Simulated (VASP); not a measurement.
Wanted: the native input for a VASP 6.6.1 run.

```
Task                   : single point
Functional             : r2SCAN
Potentials or basis    : VASP PAW PBE potentials, release 64 (B_h, N_h)
Cutoff                 : 1460 eV
k mesh                 : 12 × 12 × 12
Occupations            : gaussian, width 0.05 eV
Spin                   : no spin polarisation
Dipole correction      : no
Further INCAR settings : ALGO = Normal; EDIFF = 1e-06; NBANDS = 11
```

Crystal: BN.

```
B N
1.0
     0.00677    1.80481    1.80481
     1.80481    0.00677    1.80481
     1.81158    1.81158    0.00000
B N
1 1
Direct
  0.00000 0.00000 0.00000
  0.75000 0.75000 0.75000
```

This cell differs from its parent crystal: strain +0.0075 x Voigt [0, 0, 0, 0, 0, 1].

One way to write it, as run:

POSCAR

```
BN
1.0
    0.0067680516      1.8048137558      1.8048137558
    1.8048137558      0.0067680516      1.8048137558
    1.8115818074      1.8115818074      0.0000000000
B N
1 1
Direct
    0.0000000000      0.0000000000      0.0000000000
    0.7500000000      0.7500000000      0.7500000000
```

INCAR.step1

```
PREC = Accurate ; ENCUT = 1460
ISMEAR = 0 ; SIGMA = 0.05
LREAL = F ; LASPH = T
NELM = 120 ; NBANDS = 11
GGA = PE ; ALGO = Normal
EDIFF = 1E-5 ; LWAVE = T
LCHARG = F ; GGA_COMPAT = F
```

INCAR.step2

```
PREC = Accurate ; ENCUT = 1460
EDIFF = 1E-6 ; ISMEAR = 0
SIGMA = 0.05 ; LREAL = F
LASPH = T ; NELM = 120
ALGO = Normal ; ISIF = 2
LWAVE = F ; LCHARG = F
METAGGA = R2SCAN ; LMIXTAU = T
NBANDS = 11 ; ISTART = 1
GGA_COMPAT = F
```

KPOINTS

```
Automatic mesh
0
Gamma
  12 12 12
```

Potentials or basis: VASP PAW PBE potentials, release 64 (B_h, N_h).

Run with:

```bash
$ cat potpaw_PBE.64/B_h/POTCAR potpaw_PBE.64/N_h/POTCAR > POTCAR
$ cp INCAR.step1 INCAR
$ mpirun -np 1 vasp_std > vasp.out
$ cp INCAR.step2 INCAR
$ mpirun -np 1 vasp_std > vasp.out
```

Results of the run:

| Property | Result |
| --- | --- |
| Pressure | -0.4 GPa |
| Largest force | 0.006 eV/Å |
| Band gap on the k mesh | 4.98 eV (least direct gap 9.45 eV) |

Caveat: the cell differs from its parent crystal (strain +0.0075 x Voigt [0, 0, 0, 0, 0, 1]); the PAW data sets were made with another functional, which shifts forces and pressure a little.

Wall time 9.5 min on 1 thread of AMD EPYC 7R43 64-Core Processor (Zen 3), on a shared host, peak memory 0.27 GiB.
